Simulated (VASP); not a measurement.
Set up this calculation in VASP 6.6.1, as the native input.

```
Task                   : single point
Functional             : revPBE
Dispersion             : D3(BJ)
Potentials or basis    : VASP PAW PBE potentials, release 64 (Si, C)
Cutoff                 : 600 eV
k mesh                 : 8 × 8 × 6
Occupations            : gaussian, width 0.05 eV
Spin                   : no spin polarisation
Dipole correction      : no
Further INCAR settings : ALGO = Normal; EDIFF = 1e-06; NBANDS = 16
```

The structure of SiC lies in POSCAR:

```
SiC
1.0
    3.0518009718      0.0000000000      0.0000000000
   -1.5259004859      2.6429371689      0.0000000000
    0.0000000000      0.0000000000      5.0070926750
Si C
2 2
Direct
    0.3333333333      0.6666666667      0.0045775428
    0.6666666667      0.3333333333      0.5045775428
    0.3333333333      0.6666666667      0.3804224572
    0.6666666667      0.3333333333      0.8804224572
```

One way to write it, as run:

INCAR

```
  PREC = Accurate
  ENCUT = 600
  EDIFF = 1E-6
  ISMEAR = 0
  SIGMA = 0.05
  LREAL = False
  LASPH = True
  NELM = 120
  ALGO = Normal
  ISIF = 2
  LWAVE = False
  LCHARG = False
  GGA = RE
  IVDW = 12
  NBANDS = 16
  GGA_COMPAT = False
```

KPOINTS

```
regular mesh
0
Gamma
  8 8 6
```

Potentials or basis: VASP PAW PBE potentials, release 64 (Si, C).

Run with:

```console
$ cat potpaw_PBE.64/Si/POTCAR potpaw_PBE.64/C/POTCAR > POTCAR
$ mpirun -np 1 vasp_std > vasp.out
```

It gave:

- Pressure: 1.2 GPa
- Largest force: 0.008 eV/Å
- Band gap on the k mesh: 2.52 eV (least direct gap 4.04 eV)
- Dispersion energy per atom: -0.613 eV

Caveat: the PAW data sets were made with another functional, which shifts forces and pressure a little.

Run time: 18 s on 1 thread of Intel(R) Xeon(R) Platinum 8259CL CPU @ 2.50GHz (Skylake/Cascade Lake) (shared host), peak memory 0.18 GiB.
